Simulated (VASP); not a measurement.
Set up this calculation in VASP 6.6.1, as the native input.

- Task: single point
- Functional: r2SCAN
- Potentials or basis: VASP PAW PBE potentials, release 64 (Hf_pv, Sc_sv)
- Cutoff: 440 eV
- k mesh: 6 × 6 × 1
- Occupations: methfessel-paxton, width 0.02 eV
- Spin: no spin polarisation
- Dipole correction: yes
- Further INCAR settings: ALGO = Normal; EDIFF = 1e-06; NBANDS = 29

The system is HfSc, a slab with vacuum.

```xyz
4
Lattice="3.2401 0.0000 0.0000 -1.6201 2.8060 0.0000 0.0000 0.0000 22.6562" Properties=species:S:1:pos:R:3 pbc="T T T"
Hf    1.6201    0.9353   10.0521
Hf    1.6201    0.9353   15.1562
Sc    0.0000    1.8707    7.5000
Sc    0.0000    1.8707   12.6041
```

These files were run (other wordings do the same):

POSCAR

```
HfSc
1.0
    3.2401200000      0.0000000000      0.0000000000
   -1.6200600000      2.8060262313      0.0000000000
    0.0000000000      0.0000000000     22.6561935000
Hf Sc
2 2
Direct
    0.6666670000      0.3333330000      0.4436784361
    0.6666670000      0.3333330000      0.6689646917
    0.3333330000      0.6666670000      0.3310353083
    0.3333330000      0.6666670000      0.5563215639
```

INCAR.step1

```
SYSTEM = HfSc
ALGO = Normal ; DIPOL = 0.5 0.5 0.500
EDIFF = 1E-5 ; ENCUT = 440
GGA = PE ; GGA_COMPAT = .False.
IDIPOL = 3 ; ISMEAR = 1
LASPH = .True. ; LCHARG = .False.
LDIPOL = .True. ; LREAL = .False.
LWAVE = .True. ; NBANDS = 29
NELM = 120 ; NELMDL = -8
PREC = Accurate ; SIGMA = 0.02
```

INCAR.step2

```
SYSTEM = HfSc
ALGO = Normal ; DIPOL = 0.5 0.5 0.500
EDIFF = 1E-6 ; ENCUT = 440
GGA_COMPAT = .False. ; IDIPOL = 3
ISIF = 2 ; ISMEAR = 1
ISTART = 1 ; LASPH = .True.
LCHARG = .False. ; LDIPOL = .True.
LMIXTAU = .True. ; LREAL = .False.
LWAVE = .False. ; METAGGA = R2SCAN
NBANDS = 29 ; NELM = 120
PREC = Accurate ; SIGMA = 0.02
```

KPOINTS

```
k-points
0
Gamma
  6 6 1
  0 0 0
```

Potentials or basis: VASP PAW PBE potentials, release 64 (Hf_pv, Sc_sv).

Run with:

```sh
$ cat potpaw_PBE.64/Hf_pv/POTCAR potpaw_PBE.64/Sc_sv/POTCAR > POTCAR
$ cp INCAR.step1 INCAR
$ mpirun -np 1 vasp_std > vasp.out
$ cp INCAR.step2 INCAR
$ mpirun -np 1 vasp_std > vasp.out
```

Results of the run:

```
Largest force          : 0.434 eV/Å
Band gap on the k mesh : zero (bands 21 and 22 overlap by 0.58 eV)
```

Caveat: the k points lie up to 0.37 Å⁻¹ apart, too coarse for converged energies and pressures of a metal; the PAW data sets were made with another functional, which shifts forces and pressure a little; spin-orbit coupling is left out, which moves the levels of the heavy elements.

Run time: 10 min on 1 thread of Intel(R) Xeon(R) Processor (Emerald Rapids), on a shared host, peak memory 0.34 GiB.
